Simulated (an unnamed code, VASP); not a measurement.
## One calculation of C, two programs

```xyz
4
Lattice="1.2333 -2.1360 0.0000 1.2333 2.1360 0.0000 0.0000 0.0000 8.7070" Properties=species:S:1:pos:R:3 pbc="T T T"
C     1.2333    1.6092    6.6183
C     1.2333   -0.1852    2.0887
C     1.2333   -1.6092    2.0887
C     1.2333    0.1852    6.6183
```

Change from the starting cell: mode 1 frozen in at -0.171 Å and mode 6 at +0.085 Å (largest displacements).

Alike in both runs: task single point; functional PBE; k mesh 18 × 18 × 6; occupations gaussian, width 0.15 eV; no spin polarisation.

|  | VASP | unnamed code |
| --- | --- | --- |
| version | VASP 6.6.1 | unnamed code |
| potentials or method | VASP PAW PBE potentials, release 64 (C) | scalar-relativistic, plane waves, PAW |
| plane-wave cutoff (eV) | 520 | 520 |
| valence electrons in the cell | 16 | 16 |

|  | VASP | unnamed code | unnamed code less VASP |
| --- | --- | --- | --- |
| gap on the k mesh at the Fermi level (eV) | 0.02 | 0.02 | 0.000 |
| least direct gap on the mesh (eV) | 0.02 | 0.02 | 0.000 |
| pressure (GPa) | 0.3 | 0.0 | -0.34 |
| traceless stress, the component that is largest in VASP (GPa) | -0.39 | 0.02 | +0.412 |

The functional is the same, so the differences come from potentials, cutoffs and numerics.

Cost of the runs:

|  | VASP | unnamed code |
| --- | --- | --- |
| wall time | not given | 8.2 s |
| run on | 1 core | 4 threads |
| processor | AMD EPYC 9R45 (Zen 5) | Intel Xeon Platinum 8259CL (Skylake/Cascade Lake) |
| launch command | `mpirun -np 1 vasp_std > vasp.out` | `dft run input.yaml --threads 4 --pin off --max-ram 8192MiB --backend cpu --events-out ev --progress --plain --runs-dir out` |

Each time is that of a single run on a host shared with other jobs, which can slow it. A time includes anything else that the run computed. The unnamed code was a development build. These times show the scale of the cost.
